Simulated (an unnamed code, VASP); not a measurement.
## Cu3N: VASP beside the unnamed code

```
Cu N
1.0
     3.79642    0.00000    0.00000
     0.00000    3.79642    0.00000
     0.00000    0.00000    3.79642
Cu N
3 1
Direct
  0.50000 0.00000 0.00000
  0.00000 0.50000 0.00000
  0.00000 0.00000 0.50000
  0.00000 0.00000 0.00000
```

Alike in both runs: task single point; functional PBE; k mesh 10 × 10 × 10; occupations gaussian, width 0.01 eV; no spin polarisation.

```csv
,VASP,unnamed code
version,VASP 6.6.1,unnamed code
potentials or method,"VASP PAW PBE potentials, release 64 (Cu, N)","scalar-relativistic, plane waves, PAW"
plane-wave cutoff (eV),600,420
valence electrons in the cell,38,62
```

The unnamed code gave:

| Item | Value |
| --- | --- |
| gap on the k mesh at the Fermi level (eV) | 0.14 |
| least direct gap on the mesh (eV) | 0.68 |
| pressure (GPa) | 3.0 |

Task: Which values does VASP return?

Result: gap on the k mesh at the Fermi level (eV): 0.17; least direct gap on the mesh (eV): 0.71; pressure (GPa): 3.8.

With one functional, cell and mesh, what is left measures potentials, basis and numerics. VASP's potentials hold 38 valence electrons a cell and the unnamed code's 62, so a difference there can come from the potentials and not from the codes.

Cost of the runs:

|  | VASP | unnamed code |
| --- | --- | --- |
| wall time | not given | 11 s |
| run on | 1 core | 1 thread |
| processor | Intel Xeon Platinum 8488C (Sapphire Rapids) | Arm Neoverse V2 |
| launch command | `mpirun -np 1 vasp_std > vasp.out` | `dft run input.yaml --threads 1 --pin off --max-ram 2560MiB --backend cpu --events-out ev --progress --plain --runs-dir out` |

Each run was timed once on a shared host, so it is rough. A run may also have computed things that aren't shown. The unnamed code was a development build. These times show the scale of the cost.
